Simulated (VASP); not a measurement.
# TiC (I4mm) in VASP: single point with r2SCAN

Aim: the single point of TiC with r2SCAN.

Everything below comes from runs of VASP 6.6.1. Logs are shortened: lines on timing, memory, paths and dates and some standing lists are left out, and cuts for length are marked.

### Step 1. The cell of the first run

Symmetry: I4mm, No. 107, tetragonal system. The conventional cell has a = 3.060 Å, b = 3.060 Å, c = 4.328 Å, α = 90.00°, β = 90.00°, γ = 90.00°. Ti (site symmetry 4mm) has 6 C at 2.09 to 2.24 Å within 2.8 Å. C (site symmetry 4mm) has 6 Ti at 2.09 to 2.24 Å within 2.8 Å.

### Step 2. Single point, r2SCAN

POSCAR

```
TiC
1.0
    0.0000000000      2.1640000000      2.1640000000
    2.1640000000      0.0000000000      2.1640000000
    2.1640000000      2.1640000000      0.0000000000
Ti C
1 1
Direct
   -0.0173290203     -0.0173290203      0.0173290203
    0.5000000000      0.5000000000      0.5000000000
```

INCAR.step1

```
PREC     = Accurate       # precision mode
ENCUT    = 520            # plane-wave cutoff, eV
ISMEAR   = 0              # smearing method
SIGMA    = 0.15           # smearing width, eV
LREAL    = False          # projectors in reciprocal space
LASPH    = True           # aspherical terms in the spheres
NELM     = 80             # most SCF steps
NBANDS   = 15             # bands
GGA      = PE             # functional
ALGO     = Normal         # electronic algorithm
EDIFF    = 1E-4           # SCF threshold, eV
LWAVE    = True           # write WAVECAR
LCHARG   = False          # write CHGCAR
```

INCAR.step2

```
PREC     = Accurate       # precision mode
ENCUT    = 520            # plane-wave cutoff, eV
EDIFF    = 1E-6           # SCF threshold, eV
ISMEAR   = 0              # smearing method
SIGMA    = 0.15           # smearing width, eV
LREAL    = False          # projectors in reciprocal space
LASPH    = True           # aspherical terms in the spheres
NELM     = 80             # most SCF steps
ALGO     = Normal         # electronic algorithm
ISIF     = 2              # what is computed and relaxed
LWAVE    = False          # write WAVECAR
LCHARG   = True           # write CHGCAR
METAGGA  = R2SCAN         # meta-GGA
LMIXTAU  = True         
LELF     = True           # ELF
LVHAR    = True         
NBANDS   = 15             # bands
ISTART   = 1
```

KPOINTS

```
Automatic mesh
0
Gamma
  18 18 18
```

Potentials or basis: VASP PAW PBE potentials, release 64 (Ti_sv, C).

Command:

```
$ cat potpaw_PBE.64/Ti_sv/POTCAR potpaw_PBE.64/C/POTCAR > POTCAR
$ cp INCAR.step1 INCAR
$ mpirun -np 1 vasp_std > vasp.out
$ cp INCAR.step2 INCAR
$ mpirun -np 1 vasp_std > vasp.out
```

OUTCAR:

```text
PREC = Accurate
   ENCUT = 520
   EDIFF = 1E-6
   ISMEAR = 0
   LREAL = False
   LASPH = True
   NELM = 80
   ISIF = 2
   METAGGA = R2SCAN
   ISTART = 1

 ion  position               nearest neighbor table
   1  0.983  0.983  0.017-   2 2.09   2 2.17   2 2.17   2 2.17   2 2.17   2 2.24
   2  0.500  0.500  0.500-   1 2.09   1 2.17   1 2.17   1 2.17   1 2.17   1 2.24

  LATTYP: Found a face centered cubic cell.
 ALAT       =     4.3280000000

  Lattice vectors:

 A1 = (   0.0000000000,   2.1640000000,   2.1640000000)
 A2 = (   2.1640000000,   0.0000000000,   2.1640000000)
 A3 = (   2.1640000000,   2.1640000000,   0.0000000000)

Analysis of symmetry for initial positions (statically):
=====================================================================
 Subroutine PRICEL returns:
 Original cell was already a primitive cell.

 Routine SETGRP: Setting up the symmetry group for a
 face centered cubic supercell.

 Subroutine GETGRP returns: Found  8 space group operations
 (whereof  8 operations were pure point group operations)
 out of a pool of 48 trial point group operations.

The static configuration has the point symmetry C_4v.

Analysis of symmetry for dynamics (positions and initial velocities):
=====================================================================
 Subroutine PRICEL returns:
 Original cell was already a primitive cell.

 Routine SETGRP: Setting up the symmetry group for a
 face centered cubic supercell.

 Subroutine GETGRP returns: Found  8 space group operations
 (whereof  8 operations were pure point group operations)
 out of a pool of 48 trial point group operations.

The dynamic configuration has the point symmetry C_4v.

 Subroutine INISYM returns: Found  8 space group operations
 (whereof  8 operations are pure point group operations),
 and found     1 'primitive' translations

----------------------------------------------------------------------------------------

                                     Primitive cell

  volume of cell :      20.2676

  direct lattice vectors                    reciprocal lattice vectors
     0.000000000  2.164000000  2.164000000    -0.231053604  0.231053604  0.231053604
     2.164000000  0.000000000  2.164000000     0.231053604 -0.231053604  0.231053604
     2.164000000  2.164000000  0.000000000     0.231053604  0.231053604 -0.231053604

  length of vectors
     3.060358149  3.060358149  3.060358149     0.400196582  0.400196582  0.400196582

  position of ions in fractional coordinates (direct lattice)
     0.982670980  0.982670980  0.017329020
     0.500000000  0.500000000  0.500000000

  ion indices of the primitive-cell ions
   primitive index   ion index
                 1           1
                 2           2

----------------------------------------------------------------------------------------

 KPOINTS: Automatic mesh

Automatic generation of k-mesh.
 Grid dimensions read from file:
 generate k-points for:   18   18   18

 Generating k-lattice:

  Cartesian coordinates                     Fractional coordinates (reciprocal lattice)
    -0.012836311  0.012836311  0.012836311     0.055555556  0.000000000  0.000000000
     0.012836311 -0.012836311  0.012836311     0.000000000  0.055555556  0.000000000
     0.012836311  0.012836311 -0.012836311     0.000000000  0.000000000  0.055555556

  Length of vectors
     0.022233143  0.022233143  0.022233143

  Shift w.r.t. Gamma in fractional coordinates (k-lattice)
     0.000000000  0.000000000  0.000000000

 Subroutine IBZKPT returns following result:
 ===========================================

 Found    480 irreducible k-points:

 Following reciprocal coordinates:
            Coordinates               Weight
  0.000000  0.000000  0.000000      1.000000
  0.055556  0.000000  0.000000      8.000000
  0.111111  0.000000  0.000000      8.000000
  0.166667  0.000000  0.000000      8.000000
  0.222222  0.000000  0.000000      8.000000
  0.277778  0.000000  0.000000      8.000000
[... 16 lines left out ...]
  0.388889  0.055556  0.000000      8.000000
  0.000000  0.388889  0.055556     16.000000
 [... further k-points ...]
   k-points           NKPTS =    480   k-points in BZ     NKDIM =    480   number of bands    NBANDS=     15
   number of dos      NEDOS =    301   number of ions     NIONS =      2
   total plane-waves  NPLWV =  13824
   dimension x,y,z NGX =    24 NGY =   24 NGZ =   24
   dimension x,y,z NGXF=    48 NGYF=   48 NGZF=   48
   ions per type =               1   1
   NGX,Y,Z   is equivalent  to a cutoff of  13.04, 13.04, 13.04 a.u.
   NGXF,Y,Z  is equivalent  to a cutoff of  26.07, 26.07, 26.07 a.u.
 SYSTEM =  unknown system
   PREC   = accura    normal or accurate (medium, high low for compatibility)
   ISTART =      1    job   : 0-new  1-cont  2-samecut
   ICHARG =      0    charge: 1-file 2-atom 10-const
   ISPIN  =      1    spin polarized calculation?
   LNONCOLLINEAR =      F non collinear calculations
   LSORBIT =      F    spin-orbit coupling
   LASPH  =      T    aspherical Exc in radial PAW
   ENCUT  =  520.0 eV  38.22 Ry    6.18 a.u.   5.69  5.69  5.69*2*pi/ulx,y,z
   NELM   =     80;   NELMIN=  2; NELMDL=  0     # of ELM steps
   EDIFF  = 0.1E-05   stopping-criterion for ELM
   LREAL  =      F    real-space projection
   EDIFFG = 0.1E-04   stopping-criterion for IOM
   NSW    =      0    number of steps for IOM
   IBRION =     -1    ionic relax: 0-MD 1-quasi-New 2-CG
   NFREE  =      0    steps in history (QN), initial steepest desc. (CG)
   ISIF   =      2    stress and relaxation
   ISYM   =      2    0-nonsym 1-usesym 2-fastsym
   POTIM  = 0.5000    time-step for ionic-motion
   TEBEG  =    0.0;   TEEND  =   0.0 temperature during run
   PSTRESS=    0.0 pullay stress
   NELECT =      16.0000    total number of electrons
   NUPDOWN=      -1.0000    fix difference up-down
   EMIN   =  10.00;   EMAX   =-10.00  energy-range for DOS
   EFERMI =   0.00;   METHOD = LEGACY
   ISMEAR =     0;   SIGMA  =   0.15  broadening in eV -4-tet -1-fermi 0-gaus
   EFERMI_NEDOS =   21; number of points for ismear=-14 and -15
   IALGO  =     38    algorithm
   IMIX   =      4    mixing-type and parameters
     AMIX     =   0.40;   BMIX     =  1.00
     AMIX_MAG =   1.60;   BMIX_MAG =  1.00
  volume/ion in A,a.u.               =      10.13        68.39
  Fermi-wavevector in a.u.,A,eV,Ry     =   1.513030  2.859212 31.147275  2.289260
  Thomas-Fermi vector in A             =   2.622876
   LORBIT       =      0    0 simple, 1 ext, 2 COOP (PROOUT), +10 PAW based schemes
   METAGGA = R2SCAN    functional components
   LHFCALC =     F    Hartree Fock is set to
   AEXX    =    0.0000 exact exchange contribution
   IVDW    =     0    specifies the selected vdW correction
   LEPSILON=     F    determine dielectric tensor
   LRPA    =     F    only Hartree local field effects (RPA)
 non-spin polarized calculation
 Gauss-broadening in eV      SIGMA  =   0.15
  energy-cutoff  :      520.00
  volume of cell :       20.27
 maximum number of plane-waves:       568
   NGX = 11   NGY = 11   NGZ = 11

 number of electron      16.0000000 magnetization

 Free energy of the ion-electron system (eV)
  ---------------------------------------------------
  ext. energy  EPLUGINS =         0.00000000
  ---------------------------------------------------
  free energy    TOTEN  =       -24.84421699 eV

  energy without entropy =      -24.84120613  energy(sigma->0) =      -24.84271156

 E-fermi :   9.5513     XC(G=0): -13.5984

 val. band max:        9.5387797623   @ k =   0.0000   0.4444   0.4444
 cond. band min:       9.5540411947   @ k =   0.1111   0.1111   0.0000
 fundamental gap:      0.0152614324
 Fermi energy:         9.5512738530

 k-point     1 :       0.0000    0.0000    0.0000
  band No.  band energies     occupation
      1     -49.4515      2.00000
      2     -24.4296      2.00000
      3     -24.4296      2.00000
      4     -24.4288      2.00000
      5      -3.6944      2.00000
      6      10.1498      0.00000
      7      10.1498      0.00000
      8      10.3848      0.00000
      9      10.5399      0.00000
     10      11.2415      0.00000
     11      11.4352      0.00000
     12      11.4352      0.00000
     13      11.9333      0.00000
     14      20.7228      0.00000
     15      24.3286      0.00000

 k-point     2 :       0.0556    0.0000    0.0000
  band No.  band energies     occupation
      1     -49.4492      2.00000
      2     -24.4457      2.00000
      3     -24.4311      2.00000
      4     -24.4304      2.00000
      5      -3.6224      2.00000
      6       9.6704      0.26150
      7       9.9345      0.00030
      8      10.1931      0.00000
      9      10.5540      0.00000
     10      10.7594      0.00000
     11      11.4810      0.00000
     12      12.2394      0.00000
     13      12.4799      0.00000
     14      20.8605      0.00000
     15      24.3467      0.00000

 k-point     3 :       0.1111    0.0000    0.0000
  band No.  band energies     occupation
      1     -49.4427      2.00000
      2     -24.4923      2.00000
      3     -24.4353      2.00000
      4     -24.4346      2.00000
      5      -3.4102      2.00000
      6       8.8863      2.00000
      7       9.2840      1.98826
      8       9.4844      1.47188
      9      10.6949      0.00000
     10      10.7500      0.00000
     11      11.7940      0.00000
     12      13.2116      0.00000
     13      13.3617      0.00000
     14      21.2102      0.00000
     15      24.3443      0.00000

 k-point     4 :       0.1667    0.0000    0.0000
  band No.  band energies     occupation
      1     -49.4326      2.00000
      2     -24.5632      2.00000
      3     -24.4417      2.00000
      4     -24.4410      2.00000
      5      -3.0684      2.00000
      6       8.0104      2.00000
      7       8.5724      2.00000
      8       8.6975      2.00000
      9      10.9435      0.00000
     10      10.9665      0.00000
     11      12.0970      0.00000
     12      14.2010      0.00000
     13      14.3071      0.00000
     14      21.5596      0.00000
     15      24.2927      0.00000
[... 307 lines left out ...]
 k-point    22 :       0.0000    0.3333    0.0556
  band No.  band energies     occupation
      1     -49.3971      2.00000
      2     -24.7942      2.00000
      3     -24.4741      2.00000
      4     -24.4641      2.00000
      5      -1.6531      2.00000
      6       5.4275      2.00000
      7       6.9669      2.00000
      8       7.2660      2.00000
      9      11.6282      0.00000
     10      12.0955      0.00000
     11      13.0287      0.00000
     12      16.1455      0.00000
     13      16.9357      0.00000
     14      20.5460      0.00000
     15      25.4737      0.00000

 k-point    23 :       0.3889    0.0556    0.0000
  band No.  band energies     occupation
      1     -49.3861      2.00000
      2     -24.8662      2.00000
      3     -24.4798      2.00000
      4     -24.4728      2.00000
      5      -1.0654      2.00000
      6       4.5934      2.00000
      7       6.6506      2.00000
      8       6.8531      2.00000
      9      12.0164      0.00000
     10      12.4160      0.00000
     11      13.3798      0.00000
     12      16.8296      0.00000
     13      17.4471      0.00000
     14      19.7611      0.00000
     15      25.8148      0.00000

 k-point    24 :       0.0000    0.3889    0.0556
  band No.  band energies     occupation
      1     -49.3862      2.00000
      2     -24.8661      2.00000
      3     -24.4793      2.00000
      4     -24.4732      2.00000
      5      -1.0662      2.00000
      6       4.5909      2.00000
      7       6.6391      2.00000
      8       6.8724      2.00000
      9      12.0154      0.00000
     10      12.4075      0.00000
     11      13.3676      0.00000
     12      16.8505      0.00000
     13      17.4619      0.00000
     14      19.7378      0.00000
     15      25.8323      0.00000

 [... further k-points ...]
[... 5 lines left out ...]
  --------------------------------------------------------------------------------------
  -------------------------------------------------------------------------------------
  Total        0.1332854      0.1332854      0.3343089      0.0000000      0.0000000      0.0000000
  in kB       10.5363814     10.5363814     26.4275374      0.0000000      0.0000000      0.0000000
  external PRESSURE =      15.8334334 kB  Pullay stress =       0.0000000 kB

 VOLUME and BASIS-vectors are now :
 -----------------------------------------------------------------------------
  energy-cutoff  :      520.00
  volume of cell :       20.27
      direct lattice vectors                 reciprocal lattice vectors
     0.000000000  2.164000000  2.164000000    -0.231053604  0.231053604  0.231053604
     2.164000000  0.000000000  2.164000000     0.231053604 -0.231053604  0.231053604
     2.164000000  2.164000000  0.000000000     0.231053604  0.231053604 -0.231053604

 POSITION                                       TOTAL-FORCE (eV/Angst)
 -----------------------------------------------------------------------------------
      2.16400      2.16400      4.25300         0.000000      0.000000      0.687900
      2.16400      2.16400      2.16400         0.000000      0.000000     -0.687900
 -----------------------------------------------------------------------------------
    total drift:                               -0.000000     -0.000000      0.001055

  FREE ENERGIE OF THE ION-ELECTRON SYSTEM (eV)
  ---------------------------------------------------
  free  energy   TOTEN  =       -24.8442169905 eV

  energy  without entropy=      -24.8412061325  energy(sigma->0) =      -24.84271156
```

Wall time 16 min (1 thread of Oxide Virtual Turin-like, shared host); peak memory 0.23 GiB.

Results:

- Free energy: -24.8442 eV
- Pressure: 1.6 GPa
- Largest force: 0.688 eV/Å
- Band gap on the k mesh: zero (bands 8 and 9 overlap by 1.36 eV)

Forces on the atoms (eV/Å):
```
Ti   0.000  0.000  0.688
C    0.000  0.000 -0.688
```

Caveat: the cell differs from its parent crystal (all Ti atoms moved +0.075 Å, as atom 1 towards its neighbour atom 2 (C) at 2.164 Å); the PAW data sets were made with another functional, which shifts forces and pressure a little.
